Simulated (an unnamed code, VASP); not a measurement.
# One calculation of ScAlN2, two programs

Contents of INCAR:

```
SYSTEM = ScAlN2
PREC = Accurate
ENCUT = 600
EDIFF = 1E-6
ISMEAR = 0
SIGMA = 0.1
LREAL = .False.
LASPH = .True.
NELM = 120
ALGO = Normal
ISIF = 2
LWAVE = .False.
LCHARG = .False.
GGA = PE
NBANDS = 34
GGA_COMPAT = .False.
```

Contents of KPOINTS:

```
regular mesh
0
Gamma
  6 6 6
  0 0 0
```

POSCAR

```
ScAlN2
1.0
   -2.1994840000      2.1994840000      4.1986215000
    2.1994840000     -2.1994840000      4.1986215000
    2.1994840000      2.1994840000     -4.1986215000
Sc Al N
2 2 4
Direct
    0.7500000000      0.2500000000      0.5000000000
    0.0000000000      0.0000000000      0.0000000000
    0.2500000000      0.7500000000      0.5000000000
    0.5000000000      0.5000000000      0.0000000000
    0.4875140000      0.9875140000      0.5000000000
    0.2624860000      0.2624860000      0.0000000000
    0.0124860000      0.5124860000      0.5000000000
    0.7375140000      0.7375140000      0.0000000000
```

Input for the unnamed code:

```yaml
crystal:
  lattice:
    - [-2.199484, 2.199484, 4.1986215]
    - [2.199484, -2.199484, 4.1986215]
    - [2.199484, 2.199484, -4.1986215]
  atoms:
    - { symbol: Sc, position: [0.75, 0.25, 0.5] }
    - { symbol: Sc, position: [0.0, 0.0, 0.0] }
    - { symbol: Al, position: [0.25, 0.75, 0.5] }
    - { symbol: Al, position: [0.5, 0.5, 0.0] }
    - { symbol: "N", position: [0.487514, 0.987514, 0.5] }
    - { symbol: "N", position: [0.262486, 0.262486, 0.0] }
    - { symbol: "N", position: [0.012486, 0.512486, 0.5] }
    - { symbol: "N", position: [0.737514, 0.737514, 0.0] }
basis:
  ecutwfc: 420
kpoints:
  mp_grid: { grid: [6, 6, 6] }
hamiltonian:
  xc: pbe
scf:
  occupations: { method: gaussian, width: 0.1 }
output:
  forces: true
  stress: true
  eigenvalues: true
```

Alike in both runs: task single point; functional PBE; k mesh 6 × 6 × 6; occupations gaussian, width 0.1 eV; no spin polarisation.

|  | VASP | unnamed code |
| --- | --- | --- |
| version | VASP 6.6.1 | unnamed code |
| potentials or method | VASP PAW PBE potentials, release 64 (Sc_sv, Al, N) | scalar-relativistic, plane waves, PAW |
| plane-wave cutoff (eV) | 600 | 420 |
| valence electrons in the cell | 48 | 48 |

|  | VASP | unnamed code | unnamed code less VASP |
| --- | --- | --- | --- |
| gap on the k mesh at the Fermi level (eV) | 0.96 | 0.97 | +0.019 |
| least direct gap on the mesh (eV) | 1.05 | 1.07 | +0.018 |
| pressure (GPa) | -0.1 | -0.6 | -0.50 |
| rms of the force components (eV/Å) | 0.001 | 0.020 | +0.0186 |

Atom by atom the forces differ by 0.019 eV/Å (rms over components).

Time and hardware:

|  | unnamed code | VASP |
| --- | --- | --- |
| wall time | 1.4 s | not given |
| run on | 2 threads | 1 core |
| processor | Intel Xeon 6975P-C (Granite Rapids) | virtual AMD Turin |
| launch command | `dft run input.yaml --threads 2 --pin off --max-ram 5120MiB --backend cpu --events-out ev --progress --plain --runs-dir out` | `mpirun -np 1 vasp_std > vasp.out` |

Each time is that of a single run on a shared host, so it is rough. A run may also have computed things that aren't shown. The unnamed code was a development build.
